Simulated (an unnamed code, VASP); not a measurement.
# Al2O3: VASP beside the unnamed code

Contents of INCAR:

```
  PREC = Accurate
  ENCUT = 600
  EDIFF = 1E-6
  ISMEAR = 0
  SIGMA = 0.05
  LREAL = F
  LASPH = T
  NELM = 120
  ALGO = Normal
  ISIF = 2
  LWAVE = F
  LCHARG = F
  GGA = PE
  IVDW = 12
  NBANDS = 20
  GGA_COMPAT = F
```

Contents of KPOINTS:

```
Automatic mesh
0
Gamma
  9 9 4
```

File POSCAR:

```
Al2O3
1.0
    2.8152956653      0.0000000000      0.0000000000
   -1.4076478327      2.4381175653      0.0000000000
    0.0000000000      0.0000000000      7.1641672095
Al O
2 3
Direct
    0.0000000000      0.0000000000      0.1907358529
    0.0000000000      0.0000000000      0.8092641471
    0.3333333333      0.6666666667      0.3046509742
    0.6666666667      0.3333333333      0.0000000000
    0.3333333333      0.6666666667      0.6953490258
```

Input for the unnamed code:

```yaml
crystal:
  lattice:
    - [2.8152956653, 0.0, 0.0]
    - [-1.4076478327, 2.4381175653, 0.0]
    - [0.0, 0.0, 7.1641672095]
  atoms:
    - { symbol: Al, position: [0.0, 0.0, 0.1907358529] }
    - { symbol: Al, position: [0.0, 0.0, 0.8092641471] }
    - { symbol: O, position: [0.3333333333, 0.6666666667, 0.3046509742] }
    - { symbol: O, position: [0.6666666667, 0.3333333333, 0.0] }
    - { symbol: O, position: [0.3333333333, 0.6666666667, 0.6953490258] }
basis:
  ecutwfc: 520.0
  ecutrho_ratio: 8
kpoints:
  mp_grid: { grid: [9, 9, 4] }
hamiltonian:
  xc: pbe
  pseudopotentials: { kind: paw, paw: { folder: soft_1 } }
  dispersion: d3bj
scf:
  occupations: { method: gaussian, width: 0.05 }
output:
  forces: true
  eigenvalues: true
  stress: true
```

Alike in both runs: task single point; functional PBE; dispersion D3(BJ); k mesh 9 × 9 × 4; occupations gaussian, width 0.05 eV; no spin polarisation.

```csv
,VASP,unnamed code
version,VASP 6.6.1,unnamed code
potentials or method,"VASP PAW PBE potentials, release 64 (Al, O)","scalar-relativistic, plane waves, PAW"
plane-wave cutoff (eV),600,520
valence electrons in the cell,24,24
```

```csv
,VASP,unnamed code,unnamed code less VASP
gap on the k mesh at the Fermi level (eV),4.12,4.16,+0.048
pressure (GPa),-0.3,-0.1,+0.15
"traceless stress, the component that is largest in VASP (GPa)",-5.88,-5.57,+0.313
rms of the force components (eV/Å),1.154,1.142,-0.0122
```

Atom by atom the forces differ by 0.012 eV/Å (rms over components).

Cost of the runs:

- unnamed code: 8.2 s of wall time on 1 thread of an Arm Neoverse N1, started by `dft run input.yaml --threads 1 --pin off --max-ram 2048MiB --backend cpu --events-out ev --progress --plain --runs-dir out`.

Each time is that of a single run on a shared host, so it is rough. A time includes anything else that the run computed. The unnamed code was a development build.
